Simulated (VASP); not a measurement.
ScBSb3:

```
Sc B Sb
1.0
     4.84222    0.00000    0.00000
     0.00000    4.84222    0.00000
     0.00000    0.00000    4.84222
Sc B Sb
1 1 3
Direct
  0.00000 0.00000 0.00000
  0.50000 0.50000 0.50000
  0.50000 0.00000 0.00000
  0.00000 0.50000 0.00000
  0.00000 0.00000 0.50000
```

The cell was generated, and may not be a known phase.

```yaml
Program: VASP 6.6.1
Task: relaxation of cell and atoms
Functional: PBE
Potentials_or_basis: VASP PAW PBE potentials, release 64 (Sc_sv, B, Sb)
Cutoff: 500 eV
k_mesh: 4 × 4 × 4
Occupations: gaussian, width 0.2 eV
Spin: no spin polarisation
```

At the start: pressure 25.2 GPa; volume 22.71 Å³/atom.

Question: How do energy, volume and symmetry change on relaxing?

Answer: Over 3 steps the energy falls by 553.2 meV/atom and the volume is 31.84 Å³/atom (+40.2 %); space group Pm-3m (No. 221, to 0.1 Å) before and after.

The path:
```tsv
step	energy change (eV)	largest force (eV/Å)	pressure (GPa)	volume (Å³)
1	0.0000	0.0000	25.22	113.54
2	-2.4827	0.0000	-3.62	182.99
3	-2.7660	0.0000	0.31	159.21
```

Final structure:
```xyz
5
Lattice="5.4199 0.0000 0.0000 0.0000 5.4199 0.0000 0.0000 0.0000 5.4199" Properties=species:S:1:pos:R:3 pbc="T T T"
Sc    0.0000    0.0000    0.0000
B     2.7099    2.7099    2.7099
Sb    2.7099    0.0000    0.0000
Sb    0.0000    2.7099    0.0000
Sb    0.0000    0.0000    2.7099
```

Caveat: the volume moved by over 15 % at a fixed basis, so the end points are rough; an odd number of electrons without spin polarisation forces a metal; a magnetic or distorted state may lie lower.

Timing: the PBE cell relaxation behind this (5 atoms in its input) took 3.4 min (wall time) on one MPI rank of Intel Xeon 8481C. Launch command: `mpirun -np 1 vasp_std > vasp.out`. The host was shared with other jobs.
